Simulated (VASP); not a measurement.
Runs of VASP 6.6.1 on CsI. The structure is that of space group Pm-3m (No. 221), or close to it. The cells are those of the table. 

```tsv
cell	smearing	gap on the mesh (eV)	pressure (GPa)
a = 4.571 Å, 2 atoms	gaussian 0.02 eV	(c)	0.8
a = 4.666 Å, 2 atoms	fermi-dirac 0.02 eV	3.68	(b)
a = 4.712 Å, 2 atoms	gaussian 0.02 eV	3.59	(a)
a = 4.758 Å, 2 atoms	gaussian 0.02 eV	3.52	-0.5
```

Alike in all rows: task single point; level PBE; potentials or basis VASP PAW PBE potentials, release 64 (Cs_sv, I); no spin polarisation; k mesh 6 × 6 × 6; cutoff (eV) 500.

Fill in the values left out.

(a) -0.2; (b) 0.0; (c) 3.87.

Caveats: spin-orbit coupling is left out, which moves the levels of the heavy elements.

A k mesh can miss the band edges, and the runs leave out spin-orbit coupling on Cs, I.

Cost: 4 timed runs behind this (PBE single point; inputs of 2 atoms) took 16 s to 1.8 min of wall time each, on one MPI rank of AMD EPYC 7R13 (Zen 3) or Intel Xeon Platinum 8488C (Sapphire Rapids). The hosts were shared, so the times are rough.
